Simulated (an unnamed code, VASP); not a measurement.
**CsBr: VASP beside the unnamed code**

Contents of INCAR:

```
SYSTEM = CsBr
PREC = Accurate
ENCUT = 500
EDIFF = 1E-6
ISMEAR = 1
SIGMA = 0.01
LREAL = .FALSE.
LASPH = .TRUE.
NELM = 120
ALGO = Normal
ISIF = 2
LWAVE = .FALSE.
LCHARG = .FALSE.
GGA = PE
NBANDS = 15
GGA_COMPAT = .FALSE.
```

Contents of KPOINTS:

```
Automatic mesh
0
G
  4 4 4
  0 0 0
```

File POSCAR:

```
CsBr
1.0
    0.0000000000      3.6395080000      3.6395080000
    3.6395080000      0.0000000000      3.6395080000
    3.6395080000      3.6395080000      0.0000000000
Cs Br
1 1
Direct
    0.0000000000      0.0000000000      0.0000000000
    0.5000000000      0.5000000000      0.5000000000
```

Input for the unnamed code:

```yaml
crystal:
  lattice:
    - [0.0, 3.639508, 3.639508]
    - [3.639508, 0.0, 3.639508]
    - [3.639508, 3.639508, 0.0]
  atoms:
    - { symbol: Cs, position: [0.0, 0.0, 0.0] }
    - { symbol: Br, position: [0.5, 0.5, 0.5] }
  symmetry: { tolerance: 0.0003 }
kpoints:
  mp_grid: { grid: [4, 4, 4], shift: [0, 0, 0] }
magnetization:
  spin_polarized: false
scf:
  occupations: { method: cold, width: 0.01 }
hamiltonian:
  pseudopotentials: { kind: paw }
  xc: pbe
basis:
  ecutwfc: "58.8 Ry"
output:
  forces: true
  stress: true
  eigenvalues: true
```

Alike in both runs: task single point; functional PBE; k mesh 4 × 4 × 4; no spin polarisation.

|  | VASP | unnamed code |
| --- | --- | --- |
| version | VASP 6.6.1 | unnamed code |
| potentials or method | VASP PAW PBE potentials, release 64 (Cs_sv, Br), cutoff 500 eV | PAW plane waves |
| occupations | methfessel-paxton of order 1, width 0.01 eV | cold, width 0.01 eV |
| valence electrons in the cell | 16 | 16 |

The unnamed code gave:

| Property | Result |
| --- | --- |
| gap on the k mesh at the Fermi level (eV) | 4.39 |
| pressure (GPa) | 0.5 |

Question: Which values does VASP return?

Answer: gap on the k mesh at the Fermi level (eV): 4.37; pressure (GPa): 0.6.

Neither program's run includes spin-orbit coupling.
